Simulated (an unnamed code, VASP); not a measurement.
One calculation of SiO2, two programs

```
Si O
1.0
     2.59897    0.00000    0.00000
    -1.29948    2.25077    0.00000
     0.00000    0.00000   28.12908
Si O
1 2
Direct
  0.33333 0.66667 0.31995
  0.66667 0.33333 0.35799
  0.66667 0.33333 0.28192
```

Alike in both runs: task single point; functional LDA; k mesh 12 × 12 × 1; no spin polarisation.

|  | VASP | unnamed code |
| --- | --- | --- |
| version | VASP 6.6.1 | unnamed code |
| potentials or method | VASP PAW LDA potentials, release 64 (Si, O) | plane waves, PAW |
| plane-wave cutoff (eV) | 520 | 420 |
| occupations | gaussian, width 0.01 eV | fixed |
| valence electrons in the cell | 16 | 16 |

```tsv
	VASP	unnamed code	unnamed code less VASP
gap on the k mesh at the Fermi level (eV)	3.40	3.45	+0.049
rms of the force components (eV/Å)	0.052	0.011	-0.0412
```

LDA's correlation is that of Perdew and Zunger in VASP and of Perdew and Wang (1992) in the unnamed code. Atom by atom the forces differ by 0.041 eV/Å (rms over components). The unnamed code's warnings: xc potential rough in thin density.

Run times:

|  | VASP | unnamed code |
| --- | --- | --- |
| wall time | not given | 2.5 s |
| run on | 1 core | 2 threads |
| processor | Intel Xeon Platinum 8259CL (Skylake/Cascade Lake) | AMD EPYC 7R13 (Zen 3) |
| launch command | `mpirun -np 1 vasp_std > vasp.out` | `dft run input.yaml --threads 2 --pin off --max-ram 18432MiB --backend cpu --events-out ev --progress --plain --runs-dir out` |

Each run was timed once on a shared host, so it is rough. A time includes anything else that the run computed. The unnamed code was a development build. These times show the scale of the cost.
